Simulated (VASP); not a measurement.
# GaSi8O16 (a cell with a defect) in VASP: further runs

The runs below take GaSi8O16 (a cell with a defect) through single point, with PBE.

All numbers are computed with VASP 6.6.1; they aren't measurements. Logs are shortened: lines on timing, memory, paths and dates and some standing lists are left out, and cuts for length are marked.

## (1) The cell of the first run

The cell holds a defect, 25 atoms: a = 7.120 Å, b = 7.120 Å, c = 7.120 Å, α = 90.00°, β = 90.00°, γ = 90.00°.

## (2) Single point, PBE, collinear spin

INCAR

```
  ALGO = Normal
  EDIFF = 1E-6
  ENCUT = 520
  GGA = PE
  GGA_COMPAT = False
  ISIF = 2
  ISMEAR = -1
  ISPIN = 2
  LASPH = True
  LCHARG = True
  LELF = True
  LORBIT = 11
  LREAL = False
  LVHAR = True
  LWAVE = False
  MAGMOM = 0 0 0 0 0 0 0 0 0 0 0 0 0 0 0 0 0 0 0 0 0 0 0 0 0.23
  NBANDS = 92
  NELM = 200
  PREC = Accurate
  SIGMA = 0.05
```

KPOINTS

```
k-points
0
Gamma
  1 1 1
```

POSCAR

```
GaSi8O16
1.0
    7.1200000000      0.0000000000      0.0000000000
    0.0000000000      7.1200000000      0.0000000000
    0.0000000000      0.0000000000      7.1200000000
Si O Ga
8 16 1
Direct
   -0.0169382022     -0.0268820225      0.0258005618
    0.2185533708      0.2773455056      0.2237780899
    0.4985393258      0.4750983146     -0.0080056180
    0.7096207865      0.6880898876      0.2912780899
    0.4877949438      0.0408567416      0.4657724719
    0.8006179775      0.2518679775      0.7219662921
    0.0359691011      0.5125561798      0.5109550562
    0.2766292135      0.7868820225      0.7713904494
    0.0326966292      0.1574859551      0.1443960674
    0.1070505618      0.4562359551      0.2933286517
    0.3276264045      0.3514325843      0.0456179775
    0.3350702247      0.1267275281      0.3315870787
    0.5814185393      0.5047050562      0.2275983146
    0.5698314607      0.8742134831      0.3583707865
    0.8802949438      0.8011516854      0.1644662921
    0.8199578652      0.5655196629      0.4761095506
    0.6835814607      0.1614044944      0.5401404494
    0.6450421348      0.3790730337      0.8399578652
    1.0016573034      0.3301544944      0.6504073034
    0.8623033708      0.0621348315      0.8506179775
    0.1259410112      0.6946207865      0.6186376404
    0.1550842697      0.8480617978      0.9426966292
    0.3921207865      0.9631601124      0.6796348315
    0.4612640449      0.6569241573      0.8507865169
    0.4769101124      0.4825000000      0.5099578652
```

Potentials or basis: VASP PAW PBE potentials, release 64 (Si, O, Ga_d).

Launch:

```console
$ cat potpaw_PBE.64/Si/POTCAR potpaw_PBE.64/O/POTCAR potpaw_PBE.64/Ga_d/POTCAR > POTCAR
$ mpirun -np 1 vasp_gam > vasp.out
```

OUTCAR:

```text
EDIFF = 1E-6
   ENCUT = 520
   GGA = PE
   ISIF = 2
   ISMEAR = -1
   ISPIN = 2
   LASPH = True
   LORBIT = 11
   LREAL = False
   NELM = 200
   PREC = Accurate

 ion  position               nearest neighbor table
   1  0.983  0.973  0.026-   9 1.60  22 1.63  20 1.64  15 1.73   8 3.07   2 3.08
   2  0.219  0.277  0.224-  12 1.56  11 1.58  10 1.58   9 1.67   7 2.95   3 2.95   5 3.08   1 3.08

   3  0.499  0.475  0.992-  11 1.55  18 1.65  24 1.66  13 1.79   2 2.95   4 3.02   8 3.15
   4  0.710  0.688  0.291-  13 1.66  15 1.71  14 1.72  16 1.76  25 2.70   3 3.02   7 3.07
   5  0.488  0.041  0.466-  14 1.53  12 1.57  17 1.72  23 1.76   2 3.08
   6  0.801  0.252  0.722-  19 1.62  18 1.66  17 1.67  20 1.69   7 2.92
   7  0.036  0.513  0.511-  16 1.60  21 1.64  19 1.65  10 1.68   6 2.92   2 2.95   4 3.07
   8  0.277  0.787  0.771-  22 1.56  23 1.64  21 1.66  24 1.70   1 3.07   3 3.15
   9  0.033  0.157  0.144-   1 1.60   2 1.67
  10  0.107  0.456  0.293-   2 1.58   7 1.68
  11  0.328  0.351  0.046-   3 1.55   2 1.58
  12  0.335  0.127  0.332-   2 1.56   5 1.57
  13  0.581  0.505  0.228-   4 1.66   3 1.79  25 2.15
  14  0.570  0.874  0.358-   5 1.53   4 1.72
  15  0.880  0.801  0.164-   4 1.71   1 1.73
  16  0.820  0.566  0.476-   7 1.60   4 1.76
  17  0.684  0.161  0.540-   6 1.67   5 1.72
  18  0.645  0.379  0.840-   3 1.65   6 1.66
  19  0.002  0.330  0.650-   6 1.62   7 1.65
  20  0.862  0.062  0.851-   1 1.64   6 1.69
  21  0.126  0.695  0.619-   7 1.64   8 1.66
  22  0.155  0.848  0.943-   8 1.56   1 1.63
  23  0.392  0.963  0.680-   8 1.64   5 1.76
  24  0.461  0.657  0.851-   3 1.66   8 1.70
  25  0.477  0.483  0.510-  13 2.15   4 2.70

  LATTYP: Found a simple cubic cell.
 ALAT       =     7.1200000000

  Lattice vectors:

 A1 = (   7.1200000000,   0.0000000000,   0.0000000000)
 A2 = (   0.0000000000,   7.1200000000,   0.0000000000)
 A3 = (   0.0000000000,   0.0000000000,   7.1200000000)

Analysis of symmetry for initial positions (statically):
=====================================================================
 Subroutine PRICEL returns:
 Original cell was already a primitive cell.

 Routine SETGRP: Setting up the symmetry group for a
 simple cubic supercell.

 Subroutine GETGRP returns: Found  1 space group operations
 (whereof  1 operations were pure point group operations)
 out of a pool of 48 trial point group operations.

The static configuration has the point symmetry C_1 .

Analysis of symmetry for dynamics (positions and initial velocities):
=====================================================================
 Subroutine PRICEL returns:
 Original cell was already a primitive cell.

 Routine SETGRP: Setting up the symmetry group for a
 simple cubic supercell.

 Subroutine GETGRP returns: Found  1 space group operations
 (whereof  1 operations were pure point group operations)
 out of a pool of 48 trial point group operations.

The dynamic configuration has the point symmetry C_1 .

Analysis of structural, dynamic, and magnetic symmetry:
=====================================================================
 Subroutine PRICEL returns:
 Original cell was already a primitive cell.

 Routine SETGRP: Setting up the symmetry group for a
 simple cubic supercell.

 Subroutine GETGRP returns: Found  1 space group operations
 (whereof  1 operations were pure point group operations)
 out of a pool of 48 trial point group operations.

The overall configuration has the point symmetry C_1 .

 Subroutine INISYM returns: Found  1 space group operations
 (whereof  1 operations are pure point group operations),
 and found     1 'primitive' translations

----------------------------------------------------------------------------------------

                                     Primitive cell

  volume of cell :     360.9441

  direct lattice vectors                    reciprocal lattice vectors
[... 87 lines left out ...]

 Following reciprocal coordinates:
            Coordinates               Weight
  0.000000  0.000000  0.000000      1.000000
   k-points           NKPTS =      1   k-points in BZ     NKDIM =      1   number of bands    NBANDS=     92
   number of dos      NEDOS =    301   number of ions     NIONS =     25
   total plane-waves  NPLWV = 157464
   dimension x,y,z NGX =    54 NGY =   54 NGZ =   54
   dimension x,y,z NGXF=   108 NGYF=  108 NGZF=  108
   ions per type =               8  16   1
   NGX,Y,Z   is equivalent  to a cutoff of  12.61, 12.61, 12.61 a.u.
   NGXF,Y,Z  is equivalent  to a cutoff of  25.22, 25.22, 25.22 a.u.
 SYSTEM =  unknown system
   PREC   = accura    normal or accurate (medium, high low for compatibility)
   ISTART =      0    job   : 0-new  1-cont  2-samecut
   ICHARG =      2    charge: 1-file 2-atom 10-const
   ISPIN  =      2    spin polarized calculation?
   LNONCOLLINEAR =      F non collinear calculations
   LSORBIT =      F    spin-orbit coupling
   LASPH  =      T    aspherical Exc in radial PAW
   ENCUT  =  520.0 eV  38.22 Ry    6.18 a.u.  13.24 13.24 13.24*2*pi/ulx,y,z
   NELM   =    200;   NELMIN=  2; NELMDL= -5     # of ELM steps
   EDIFF  = 0.1E-05   stopping-criterion for ELM
   LREAL  =      F    real-space projection
   EDIFFG = 0.1E-04   stopping-criterion for IOM
   NSW    =      0    number of steps for IOM
   IBRION =     -1    ionic relax: 0-MD 1-quasi-New 2-CG
   NFREE  =      0    steps in history (QN), initial steepest desc. (CG)
   ISIF   =      2    stress and relaxation
   ISYM   =      2    0-nonsym 1-usesym 2-fastsym
   POTIM  = 0.5000    time-step for ionic-motion
   TEBEG  =    0.0;   TEEND  =   0.0 temperature during run
   PSTRESS=    0.0 pullay stress
   NELECT =     141.0000    total number of electrons
   NUPDOWN=      -1.0000    fix difference up-down
   EMIN   =  10.00;   EMAX   =-10.00  energy-range for DOS
   EFERMI =   0.00;   METHOD = LEGACY
   ISMEAR =    -1;   SIGMA  =   0.05  broadening in eV -4-tet -1-fermi 0-gaus
   EFERMI_NEDOS =   21; number of points for ismear=-14 and -15
   IALGO  =     38    algorithm
   IMIX   =      4    mixing-type and parameters
     AMIX     =   0.40;   BMIX     =  1.00
     AMIX_MAG =   1.60;   BMIX_MAG =  1.00
  volume/ion in A,a.u.               =      14.44        97.43
  Fermi-wavevector in a.u.,A,eV,Ry     =   1.196744  2.261518 19.486208  1.432196
  Thomas-Fermi vector in A             =   2.332676
   LORBIT       =     11    0 simple, 1 ext, 2 COOP (PROOUT), +10 PAW based schemes
   GGA     = PE    functional components
   LHFCALC =     F    Hartree Fock is set to
   AEXX    =    0.0000 exact exchange contribution
   IVDW    =     0    specifies the selected vdW correction
   LEPSILON=     F    determine dielectric tensor
   LRPA    =     F    only Hartree local field effects (RPA)
 spin polarized calculation
  energy-cutoff  :      520.00
  volume of cell :      360.94
 maximum number of plane-waves:      4886
 NGX is ok and might be reduce to    54

 number of electron     140.9999999 magnetization       0.9917553

 Free energy of the ion-electron system (eV)
  ---------------------------------------------------
  ext. energy  EPLUGINS =         0.00000000
  ---------------------------------------------------
  free energy    TOTEN  =      -184.54453908 eV

  energy without entropy =     -184.53620245  energy(sigma->0) =     -184.54037076

 E-fermi :   5.5491     XC(G=0):  -8.6497

 val. band max:        5.3406023677   @ k =   0.0000   0.0000   0.0000
 cond. band min:       5.7749465372   @ k =   0.0000   0.0000   0.0000
 fundamental gap:      0.4343441695
 Fermi energy:         5.5491384464

 spin component 1

 k-point     1 :       0.0000    0.0000    0.0000
  band No.  band energies     occupation
      1     -19.3555      1.00000
      2     -18.6480      1.00000
      3     -18.4631      1.00000
      4     -18.3176      1.00000
      5     -18.1682      1.00000
      6     -17.9600      1.00000
[... 74 lines left out ...]
     81       9.0364      0.00000
     82       9.3081      0.00000
 Fermi energy:         5.5491384464

 spin component 2

 k-point     1 :       0.0000    0.0000    0.0000
  band No.  band energies     occupation
      1     -19.3258      1.00000
      2     -18.6022      1.00000
      3     -18.4507      1.00000
      4     -18.2850      1.00000
      5     -18.1461      1.00000
      6     -17.9483      1.00000
[... 74 lines left out ...]
     81       9.1009      0.00000
     82       9.3871      0.00000
 [bands above 82 left out]

------------------------ aborting loop because EDIFF is reached ----------------------------------------

  FORCE on cell =-STRESS in cart. coord.  units (eV):
  Direction    XX          YY          ZZ          XY          YZ          ZX
  --------------------------------------------------------------------------------------
  -------------------------------------------------------------------------------------
  Total        6.5404605      4.9461901     -1.1596104     -4.0583887      8.2325055     -0.9241878
  in kB       29.0321319     21.9554027     -5.1473383    -18.0145843     36.5428680     -4.1023322
  external PRESSURE =      15.2800654 kB  Pullay stress =       0.0000000 kB

 VOLUME and BASIS-vectors are now :
 -----------------------------------------------------------------------------
  energy-cutoff  :      520.00
  volume of cell :      360.94
      direct lattice vectors                 reciprocal lattice vectors
     7.120000000  0.000000000  0.000000000     0.140449438  0.000000000  0.000000000
     0.000000000  7.120000000  0.000000000     0.000000000  0.140449438  0.000000000
     0.000000000  0.000000000  7.120000000     0.000000000  0.000000000  0.140449438

 POSITION                                       TOTAL-FORCE (eV/Angst)
 -----------------------------------------------------------------------------------
      6.99940      6.92860      0.18370        -1.663075     -1.065984      0.046029
      1.55610      1.97470      1.59330        -3.227883     -1.095571     -1.308432
      3.54960      3.38270      7.06300         2.566753      1.338414     -1.359698
      5.05250      4.89920      2.07390         1.848583      2.584864      2.330211
      3.47310      0.29090      3.31630         1.006827      0.796124      6.179206
      5.70040      1.79330      5.14040        -0.992894     -3.034756      0.932991
[... 17 lines left out ...]
      3.28420      4.67730      6.05760        -1.617376     -0.010817      1.061764
      3.39560      3.43540      3.63090        -0.885834      0.007893      1.331403
 -----------------------------------------------------------------------------------
    total drift:                               -0.000718     -0.000456     -0.001705

  FREE ENERGIE OF THE ION-ELECTRON SYSTEM (eV)
  ---------------------------------------------------
  free  energy   TOTEN  =      -184.5445390804 eV

  energy  without entropy=     -184.5362024485  energy(sigma->0) =     -184.54037076

 total charge

# of ion       s       p       d       tot
------------------------------------------
    1        0.630   0.937   0.000   1.567
    2        0.662   1.053   0.000   1.716
    3        0.650   0.951   0.000   1.601
    4        0.615   0.844   0.000   1.458
    5        0.636   0.972   0.000   1.609
    6        0.626   0.917   0.000   1.543
[... 17 lines left out ...]
   24        1.564   3.589   0.000   5.154
   25        1.165   0.421   9.958  11.544
--------------------------------------------------
tot         31.153  66.464   9.958 107.575

 magnetization (x)

# of ion       s       p       d       tot
------------------------------------------
    1        0.000   0.000   0.000   0.000
    2       -0.000   0.001   0.000   0.001
    3        0.012   0.016   0.000   0.028
    4        0.002   0.009   0.000   0.011
    5        0.000   0.004   0.000   0.004
    6        0.001   0.004   0.000   0.005
[... 17 lines left out ...]
   24        0.003  -0.002   0.000   0.001
   25        0.007   0.235   0.002   0.244
--------------------------------------------------
tot          0.056   0.420   0.002   0.477
```

Wall time 2.9 min (1 thread of Intel Xeon (Emerald Rapids), shared host); peak memory 0.5 GiB.

Results:

```yaml
Free_energy: -184.5445 eV
Pressure: 1.5 GPa
Largest_force: 6.311 eV/Å
Net_moment: 0.99 μB per cell
Site_moments: Si +0.00, +0.03, +0.01 (each value once); O +0.00, +0.03, +0.01, +0.02, -0.00 (each value once); Ga +0.24 μB
Valence_electrons_inside_the_program's_atomic_spheres: Si 1.57, 1.72, 1.60, 1.46, 1.61, 1.54 (each value once); O 5.23, 5.22, 5.32, 5.13, 5.25, 5.12, 5.19, 5.16, 5.20, 5.21, 5.29, 5.15 (each value once); Ga 11.54
```

Forces in eV/Å, atoms in the order of the input:
```
Si  -1.663 -1.066  0.046
Si  -3.228 -1.096 -1.308
Si   2.567  1.338 -1.360
Si   1.849  2.585  2.330
Si   1.007  0.796  6.179
Si  -0.993 -3.035  0.933
Si   1.028 -0.333 -0.084
Si   2.287 -0.048 -2.067
O    0.998 -0.170  0.674
O   -0.494  2.131  2.561
O   -0.520 -0.881 -1.661
O    0.250 -0.686  0.352
O    0.260  0.997 -3.744
O    2.512 -4.479 -2.836
O   -1.461 -0.194 -0.085
O   -1.803  2.538 -2.120
O   -1.275  0.430 -0.420
O    1.092 -0.615  0.371
O    0.370  0.472  0.243
O   -0.554  0.170 -0.134
O    0.988 -0.466 -0.058
O   -0.819  0.824  1.891
O    0.104  0.791 -2.095
O   -1.617 -0.011  1.062
Ga  -0.886  0.008  1.331
```

Levels at points of the mesh, in eV from the Fermi level:
Spin up:
```tsv
k point	band 69	band 70	band 71	band 72	band 73	band 74
(0.00, 0.00, 0.00)	-5.10	-4.46	-0.21	0.23	0.94	1.39
```
Spin down:
```
           k point  band 66  band 67  band 68  band 69  band 70  band 71  band 72  band 73  band 74  band 75
(0.00, 0.00, 0.00)    -5.30    -5.23    -5.13    -5.09    -4.13     0.27     0.59     1.20     1.56     2.15
```

Caveat: the k points lie up to 0.88 Å⁻¹ apart, too coarse for converged energies, forces and pressures.

## (3) Single point, PBE, collinear spin

INCAR

```
SYSTEM = GaSi8O16
PREC = Accurate
ENCUT = 520
EDIFF = 1E-6
ISMEAR = -1
SIGMA = 0.05
LREAL = .FALSE.
LASPH = .TRUE.
NELM = 200
ALGO = Normal
ISIF = 2
LWAVE = .FALSE.
LCHARG = .FALSE.
ISPIN = 2
MAGMOM = 0 0 0 0 0 0 0 0 0 0 0 0 0 0 0 0 0 0 0 0 0 0 0 0 1
LORBIT = 11
GGA = PE
NBANDS = 92
GGA_COMPAT = .FALSE.
```

KPOINTS

```
Automatic mesh
0
G
  1 1 1
  0 0 0
```

POSCAR

```
GaSi8O16
1.0
    7.1200000000      0.0000000000      0.0000000000
    0.0000000000      7.1200000000      0.0000000000
    0.0000000000      0.0000000000      7.1200000000
Si O Ga
8 16 1
Direct
    0.0276123596      0.0336938202     -0.0192415730
    0.2266573034      0.2650842697      0.2958005618
    0.5090308989      0.4517134831      0.0444382022
    0.7473033708      0.7547612360      0.1929634831
    0.4639606742     -0.0493117978      0.4709971910
    0.7470224719      0.2377668539      0.7031460674
   -0.0225280899      0.5608848315      0.5243960674
    0.2535112360      0.7320926966      0.8050280899
    0.1026685393      0.2159691011      0.1256460674
    0.1306179775      0.4412921348      0.4105477528
    0.4417415730      0.3022893258      0.1998314607
    0.2890449438      0.0999719101      0.4438764045
    0.6984410112      0.5754353933      0.0858286517
    0.5381460674      0.7945926966      0.2910674157
    0.8989044944      0.9085814607      0.1193398876
    0.8662500000      0.6667556180      0.3616994382
    0.6116432584      0.0892556180      0.5782162921
    0.5616573034      0.3453792135      0.8348033708
    0.8407022472      0.3667696629      0.5426404494
    0.9197191011      0.1554494382      0.8280337079
    0.0367134831      0.6716994382      0.7067134831
    0.2266713483      0.9107865169      0.9484550562
    0.3991011236      0.7788623596      0.6253089888
    0.3359269663      0.5466011236      0.9275983146
    0.5193960674      0.5047331461      0.5005758427
```

Potentials or basis: VASP PAW PBE potentials, release 64 (Si, O, Ga_d).

Launch:

```console
$ cat potpaw_PBE.64/Si/POTCAR potpaw_PBE.64/O/POTCAR potpaw_PBE.64/Ga_d/POTCAR > POTCAR
$ mpirun -np 1 vasp_gam > vasp.out
```

It took 4.3 min on 1 thread of Intel Xeon 8481C, shared host; peak memory 0.51 GiB.

Results (log left out):

```
Free energy                                           : -184.2365 eV
Pressure                                              : 2.9 GPa
Largest force                                         : 4.863 eV/Å
Net moment                                            : 0.01 μB per cell
Valence electrons inside the program's atomic spheres : Si 1.57, 1.64, 1.60, 1.70, 1.51, 1.54, 1.66 (each value once); O 5.24, 5.25, 5.20, 5.21, 5.29, 5.12, 5.30, 5.10, 5.18, 5.17, 5.19 (each value once); Ga 11.46
```

Forces on the atoms (eV/Å):
```
Si   1.920  1.435  2.785
Si   1.316  0.512  1.589
Si   0.674 -0.724 -4.148
Si   1.063  2.983  2.241
Si   0.215 -0.240  0.204
Si  -3.202 -0.557  1.371
Si  -1.271 -2.288 -2.105
Si  -0.280 -1.289  0.661
O   -2.275 -2.165 -2.816
O    3.281 -0.538 -0.647
O    0.096  0.735  0.548
O   -0.612 -0.982 -0.231
O   -1.348 -3.564 -3.022
O   -0.975  2.817  1.399
O   -1.270 -0.117 -0.559
O    0.702  0.758  2.065
O    1.518 -0.316  0.358
O    3.389 -1.794 -0.596
O   -0.400  1.001  0.948
O   -0.639 -0.206 -1.093
O    1.886  1.027  1.784
O   -0.910  0.327 -1.000
O   -0.409  0.608  0.132
O   -2.118  2.900 -0.138
Ga  -0.352 -0.324  0.271
```

Stress tensor (GPa, compression positive):
```
 2.96  0.04  1.85
 0.04  2.67 -0.99
 1.85 -0.99  3.17
```

Levels at points of the mesh, in eV from the Fermi level:
Spin up:
| k point | band 69 | band 70 | band 71 | band 72 | band 73 | band 74 |
| --- | --- | --- | --- | --- | --- | --- |
| (0.00, 0.00, 0.00) | -4.88 | -3.90 | 0.00 | 0.98 | 1.22 | 1.95 |
Spin down:
| k point | band 66 | band 67 | band 68 | band 69 | band 70 | band 71 | band 72 | band 73 | band 74 | band 75 |
| --- | --- | --- | --- | --- | --- | --- | --- | --- | --- | --- |
| (0.00, 0.00, 0.00) | -5.27 | -5.18 | -5.00 | -4.88 | -3.90 | 0.00 | 0.98 | 1.22 | 1.95 | 2.09 |

Caveat: the k points lie up to 0.88 Å⁻¹ apart, too coarse for converged energies, forces and pressures; the atoms stand as in a frame of molecular dynamics.

(Continued in part 2 of 2.)
